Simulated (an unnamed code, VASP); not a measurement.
# SnSe: VASP beside the unnamed code

```
CELL_PARAMETERS angstrom
5.09706 0.00000 0.00000
-2.54853 4.41418 0.00000
0.00000 0.00000 6.21691
ATOMIC_POSITIONS crystal
Sn 0.66667 0.33333 0.45846
Sn 0.33333 0.66667 0.95846
Se 0.66667 0.33333 0.91740
Se 0.33333 0.66667 0.41740
```

Change from the starting cell: species swapped into the CdSe type (P6_3mc, No. 186).

Alike in both runs: functional PBE; k mesh 6 × 6 × 4; occupations gaussian, width 0.1 eV; no spin polarisation.

The unnamed code relaxed the structure, and its values are those at the end. VASP's run is a single point on that final structure, the one shown.

```csv
,VASP,unnamed code
version,VASP 6.6.1,unnamed code
potentials or method,"VASP PAW PBE potentials, release 64 (Sn_d, Se)","scalar-relativistic, plane waves, PAW"
plane-wave cutoff (eV),520,420
valence electrons in the cell,40,60
```

```csv
,VASP,unnamed code,unnamed code less VASP
gap on the k mesh at the Fermi level (eV),0.81,0.81,-0.002
least direct gap on the mesh (eV),0.81,0.81,-0.002
pressure (GPa),0.1,0.1,-0.01
rms of the force components (eV/Å),0.004,0.000,-0.0034
```

VASP's potentials hold 40 valence electrons a cell and the unnamed code's 60, so a difference there can come from the potentials and not from the codes.

Time and hardware:

- unnamed code: 63 s of wall time on 1 thread of an Intel Xeon 6975P-C (Granite Rapids), started by `dft run input.yaml --threads 1 --pin off --max-ram 2560MiB --backend cpu --events-out ev --progress --plain --runs-dir out`.

Each time is that of a single run on a host shared with other jobs, which can slow it. The unnamed code's time covers its whole relaxation, of 12 steps. The unnamed code was a development build.
